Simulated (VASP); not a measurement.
# Si (Pm-3m) in VASP: single point with PBE

Aim: the single point of Si with PBE.

All numbers are computed with VASP 6.6.1; they aren't measurements. Logs are shortened: lines on timing, memory, paths and dates and some standing lists are left out, and cuts for length are marked.

## 1. The cell of the first run

Symmetry: Pm-3m, No. 221, cubic system. The conventional cell has a = 2.532 Å, b = 2.532 Å, c = 2.532 Å, α = 90.00°, β = 90.00°, γ = 90.00°. Within 3.3 Å of Si (site symmetry m-3m) lie 6 Si at 2.53 Å.

The cell was generated, and may not be a known phase.

## 2. Single point, PBE

Input file INCAR:

```
SYSTEM = Si
PREC     = Accurate       ! precision mode
ENCUT    = 500            ! plane-wave cutoff, eV
EDIFF    = 1E-6           ! SCF threshold, eV
ISMEAR   = 0              ! smearing method
SIGMA    = 0.1            ! smearing width, eV
LREAL    = .FALSE.        ! projectors in reciprocal space
LASPH    = .TRUE.         ! aspherical terms in the spheres
NELM     = 120            ! most SCF steps
ALGO     = Normal         ! electronic algorithm
ISIF     = 2              ! what is computed and relaxed
LWAVE    = .FALSE.        ! write WAVECAR
LCHARG   = .FALSE.        ! write CHGCAR
GGA      = PE             ! functional
NBANDS   = 8              ! bands
GGA_COMPAT= .FALSE.
```

Input file KPOINTS:

```
Automatic mesh
0
G
  22 22 22
  0 0 0
```

Input file POSCAR:

```
Si
1.0
    2.5323304326      0.0000000000      0.0000000000
    0.0000000000      2.5323304326      0.0000000000
    0.0000000000      0.0000000000      2.5323304326
Si
1
Direct
    0.0000000000      0.0000000000      0.0000000000
```

Potentials or basis: VASP PAW PBE potentials, release 64 (Si).

The run is started by

```console
$ cat potpaw_PBE.64/Si/POTCAR > POTCAR
$ mpirun -np 1 vasp_std > vasp.out
```

OUTCAR:

```text
SYSTEM = Si
   PREC = Accurate
   ENCUT = 500
   EDIFF = 1E-6
   ISMEAR = 0
   LREAL = .FALSE.
   LASPH = .TRUE.
   NELM = 120
   ISIF = 2
   GGA = PE

 ion  position               nearest neighbor table
   1  0.000  0.000  0.000-

  LATTYP: Found a simple cubic cell.
 ALAT       =     2.5323304326

  Lattice vectors:

 A1 = (   2.5323304326,   0.0000000000,   0.0000000000)
 A2 = (   0.0000000000,   2.5323304326,   0.0000000000)
 A3 = (   0.0000000000,   0.0000000000,   2.5323304326)

Analysis of symmetry for initial positions (statically):
=====================================================================
 Subroutine PRICEL returns:
 Original cell was already a primitive cell.

 Routine SETGRP: Setting up the symmetry group for a
 simple cubic supercell.

 Subroutine GETGRP returns: Found 48 space group operations
 (whereof 48 operations were pure point group operations)
 out of a pool of 48 trial point group operations.

The static configuration has the point symmetry O_h .

Analysis of symmetry for dynamics (positions and initial velocities):
=====================================================================
 Subroutine PRICEL returns:
 Original cell was already a primitive cell.

 Routine SETGRP: Setting up the symmetry group for a
 simple cubic supercell.

 Subroutine GETGRP returns: Found 48 space group operations
 (whereof 48 operations were pure point group operations)
 out of a pool of 48 trial point group operations.

The dynamic configuration has the point symmetry O_h .

 Subroutine INISYM returns: Found 48 space group operations
 (whereof 48 operations are pure point group operations),
 and found     1 'primitive' translations

----------------------------------------------------------------------------------------

                                     Primitive cell

  volume of cell :      16.2391

  direct lattice vectors                    reciprocal lattice vectors
     2.532330433  0.000000000  0.000000000     0.394893173  0.000000000  0.000000000
     0.000000000  2.532330433  0.000000000     0.000000000  0.394893173  0.000000000
     0.000000000  0.000000000  2.532330433     0.000000000  0.000000000  0.394893173

  length of vectors
     2.532330433  2.532330433  2.532330433     0.394893173  0.394893173  0.394893173

  position of ions in fractional coordinates (direct lattice)
     0.000000000  0.000000000  0.000000000

  ion indices of the primitive-cell ions
   primitive index   ion index
                 1           1
[... 69 lines left out ...]
   LASPH  =      T    aspherical Exc in radial PAW
   ENCUT  =  500.0 eV  36.75 Ry    6.06 a.u.   4.62  4.62  4.62*2*pi/ulx,y,z
   NELM   =    120;   NELMIN=  2; NELMDL= -5     # of ELM steps
   EDIFF  = 0.1E-05   stopping-criterion for ELM
   LREAL  =      F    real-space projection
   EDIFFG = 0.1E-04   stopping-criterion for IOM
   NSW    =      0    number of steps for IOM
   IBRION =     -1    ionic relax: 0-MD 1-quasi-New 2-CG
   NFREE  =      0    steps in history (QN), initial steepest desc. (CG)
   ISIF   =      2    stress and relaxation
   ISYM   =      2    0-nonsym 1-usesym 2-fastsym
   POTIM  = 0.5000    time-step for ionic-motion
   TEBEG  =    0.0;   TEEND  =   0.0 temperature during run
   PSTRESS=    0.0 pullay stress
   NELECT =       4.0000    total number of electrons
   NUPDOWN=      -1.0000    fix difference up-down
   EMIN   =  10.00;   EMAX   =-10.00  energy-range for DOS
   EFERMI =   0.00;   METHOD = LEGACY
   ISMEAR =     0;   SIGMA  =   0.10  broadening in eV -4-tet -1-fermi 0-gaus
   EFERMI_NEDOS =   21; number of points for ismear=-14 and -15
   IALGO  =     38    algorithm
   IMIX   =      4    mixing-type and parameters
     AMIX     =   0.40;   BMIX     =  1.00
     AMIX_MAG =   1.60;   BMIX_MAG =  1.00
  volume/ion in A,a.u.               =      16.24       109.59
  Fermi-wavevector in a.u.,A,eV,Ry     =   1.026222  1.939277 14.328712  1.053131
  Thomas-Fermi vector in A             =   2.160103
   LORBIT       =      0    0 simple, 1 ext, 2 COOP (PROOUT), +10 PAW based schemes
   GGA     = PE    functional components
   LHFCALC =     F    Hartree Fock is set to
   AEXX    =    0.0000 exact exchange contribution
   IVDW    =     0    specifies the selected vdW correction
   LEPSILON=     F    determine dielectric tensor
   LRPA    =     F    only Hartree local field effects (RPA)
 non-spin polarized calculation
 Gauss-broadening in eV      SIGMA  =   0.10
  energy-cutoff  :      500.00
  volume of cell :       16.24
 maximum number of plane-waves:       437
   NGX =  9   NGY =  9   NGZ =  9

 number of electron       4.0000000 magnetization

 Free energy of the ion-electron system (eV)
  ---------------------------------------------------
  ext. energy  EPLUGINS =         0.00000000
  ---------------------------------------------------
  free energy    TOTEN  =        -5.07333978 eV

  energy without entropy =       -5.07111050  energy(sigma->0) =       -5.07222514

 E-fermi :   8.2759     XC(G=0): -10.6053

 val. band max:        8.2693837664   @ k =   0.5000   0.3636   0.0000
 cond. band min:       8.2841318509   @ k =   0.2273   0.0909   0.0000
 fundamental gap:      0.0147480845
 Fermi energy:         8.2759125301

 k-point     1 :       0.0000    0.0000    0.0000
  band No.  band energies     occupation
      1      -4.9366      2.00000
      2      15.6756      0.00000
      3      15.6756      0.00000
      4      15.9004      0.00000
      5      15.9004      0.00000
      6      15.9004      0.00000
      7      23.8814      0.00000
      8      32.9161      0.00000
[... 243 lines left out ...]
 k-point    24 :       0.0909    0.0909    0.0000
  band No.  band energies     occupation
      1      -4.5706      2.00000
      2      12.3548      0.00000
      3      13.4447      0.00000
      4      16.2029      0.00000
      5      17.6394      0.00000
      6      19.8619      0.00000
      7      25.0787      0.00000
      8      30.2069      0.00000

 [... further k-points ...]
[... 5 lines left out ...]
  --------------------------------------------------------------------------------------
  -------------------------------------------------------------------------------------
  Total       -0.0045218     -0.0045218     -0.0045218      0.0000000      0.0000000      0.0000000
  in kB       -0.4461259     -0.4461259     -0.4461259      0.0000000      0.0000000      0.0000000
  external PRESSURE =      -0.4461259 kB  Pullay stress =       0.0000000 kB

 VOLUME and BASIS-vectors are now :
 -----------------------------------------------------------------------------
  energy-cutoff  :      500.00
  volume of cell :       16.24
      direct lattice vectors                 reciprocal lattice vectors
     2.532330433  0.000000000  0.000000000     0.394893173  0.000000000  0.000000000
     0.000000000  2.532330433  0.000000000     0.000000000  0.394893173  0.000000000
     0.000000000  0.000000000  2.532330433     0.000000000  0.000000000  0.394893173

 POSITION                                       TOTAL-FORCE (eV/Angst)
 -----------------------------------------------------------------------------------
      0.00000      0.00000      0.00000         0.000000      0.000000      0.000000
 -----------------------------------------------------------------------------------
    total drift:                               -0.000000      0.000000      0.000000

  FREE ENERGIE OF THE ION-ELECTRON SYSTEM (eV)
  ---------------------------------------------------
  free  energy   TOTEN  =        -5.0733397797 eV

  energy  without entropy=       -5.0711104966  energy(sigma->0) =       -5.07222514
```

OSZICAR:

```text
N       E                     dE             d eps       ncg     rms          rms(c)
DAV:   1    -0.245688139714E+01   -0.24569E+01   -0.17328E+03  6288   0.364E+02
DAV:   2    -0.505353293378E+01   -0.25967E+01   -0.24896E+01  8280   0.296E+01
DAV:   3    -0.507165611736E+01   -0.18123E-01   -0.18103E-01  6760   0.254E+00
DAV:   4    -0.507168533912E+01   -0.29222E-04   -0.29222E-04  9072   0.106E-01
DAV:   5    -0.507168537536E+01   -0.36245E-07   -0.35957E-07  6720   0.204E-03    0.266E+00
DAV:   6    -0.507258200609E+01   -0.89663E-03   -0.78951E-04  7376   0.170E-01    0.154E+00
DAV:   7    -0.507328605895E+01   -0.70405E-03   -0.23210E-03  7200   0.284E-01    0.149E-01
DAV:   8    -0.507333873844E+01   -0.52679E-04   -0.47862E-05  8344   0.470E-02    0.214E-02
DAV:   9    -0.507333989997E+01   -0.11615E-05   -0.61975E-07  6960   0.501E-03    0.282E-03
DAV:  10    -0.507333977975E+01    0.12022E-06   -0.35793E-07  6608   0.377E-03
   1 F= -.50733398E+01 E0= -.50722251E+01  d E =-.222928E-02
```

It took 36 s on 1 thread of Intel Xeon 8481C, shared host; peak memory 0.14 GiB.

Results:

```
Free energy            : -5.0733 eV
Pressure               : 0.0 GPa
Band gap on the k mesh : zero (bands 2 and 3 overlap by 10.31 eV)
```

Levels at points of the mesh, in eV from the Fermi level:
```tsv
k point	band 1	band 2	band 3	band 4	band 5	band 6	band 7
(0.00, 0.00, 0.00)	-13.21	7.40	7.40	7.62	7.62	7.62	15.61
(0.50, 0.00, 0.00)	-8.64	-6.55	10.01	10.99	10.99	14.52	14.52
(0.50, 0.50, 0.00)	-3.53	-2.91	-2.91	1.47	14.24	17.14	17.14
(0.50, 0.50, 0.50)	0.50	0.50	0.50	3.47	5.10	5.10	5.10
```
